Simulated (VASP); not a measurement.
**IrS: relaxation of cell and atoms with PBEsol**

Crystal: IrS.

```xyz
2
Lattice="0.0000 2.6721 2.6721 2.6721 0.0000 2.6721 2.6721 2.6721 0.0000" Properties=species:S:1:pos:R:3 pbc="T T T"
Ir    0.0000    0.0000    0.0000
S     2.6721    2.6721    2.6721
```

* Program: VASP 6.6.1
* Task: relaxation of cell and atoms
* Functional: PBEsol
* Potentials or basis: VASP PAW PBE potentials, release 64 (Ir, S)
* Cutoff: 500 eV
* k mesh: 9 × 9 × 9
* Occupations: fermi-dirac, width 0.05 eV
* Spin: no spin polarisation
* Target pressure: 20 GPa
* Dipole correction: no
* Further INCAR settings: ALGO = Normal; EDIFF = 1e-07; IBRION = 2; EDIFFG = -0.01; NSW = 60; ISIF = 3

The relaxed volume is 13.51 Å³/atom, the relaxed cell is a = 3.368 Å, b = 3.368 Å, c = 3.368 Å, α = 60.00°, β = 60.00°, γ = 60.00° and the space group after relaxing (to 0.1 Å) is Fm-3m (No. 225). The energy change on relaxing (the run minimises the enthalpy) is -470.3 meV/atom. The ionic steps are 10, the pressure after relaxing is 20.0 GPa and the band gap on the k mesh is zero (an odd number of electrons rules out a gap without spin polarisation).

Step by step:
```
step  energy change (eV)  largest force (eV/Å)  pressure (GPa)  volume (Å³)
   1              0.0000                0.0000          -28.91        38.16
   2             19.5346                0.0000          861.69        14.18
   3             -0.6811                0.0000          -22.03        33.97
   4             -0.9772                0.0000          -12.49        31.30
   5             -0.7152                0.0000           36.89        25.73
   6             -0.9754                0.0000           16.62        27.32
   7             -0.9432                0.0000           19.76        27.03
   8             -0.9176                0.0000           22.05        26.84
   9             -0.9864                0.0000           15.45        27.43
  10             -0.9407                0.0000           19.99        27.01
```

Final structure:
```cif
data_structure
_symmetry_space_group_name_H-M 'P 1'
_symmetry_Int_Tables_number 1
_cell_length_a 3.3680
_cell_length_b 3.3680
_cell_length_c 3.3680
_cell_angle_alpha 60.000
_cell_angle_beta 60.000
_cell_angle_gamma 60.000
_cell_volume 27.01
loop_
_atom_site_label
_atom_site_type_symbol
_atom_site_fract_x
_atom_site_fract_y
_atom_site_fract_z
_atom_site_occupancy
Ir1 Ir 0.00000 0.00000 0.00000 1
S1 S 0.50000 0.50000 0.50000 1
```

Levels at points of the mesh, in eV from the Fermi level:
```
           k point  band 4  band 5  band 6  band 7  band 8  band 9  band 10  band 11
(0.00, 0.00, 0.00)   -3.71   -3.57   -3.57   -2.51   -2.51   -2.51     3.56     9.94
```

Wall time 64 s on 1 thread of AMD EPYC 9R45 96-Core Processor (Zen 5) (shared host), peak memory 0.16 GiB.

Caveat: the cell is relaxed towards a set pressure, so the run minimises the enthalpy, not the energy; the volume moved by over 15 % at a fixed basis, so the end points are rough; the PAW data sets were made with another functional, which shifts forces and pressure a little; spin-orbit coupling is left out, which moves the levels of the heavy elements.
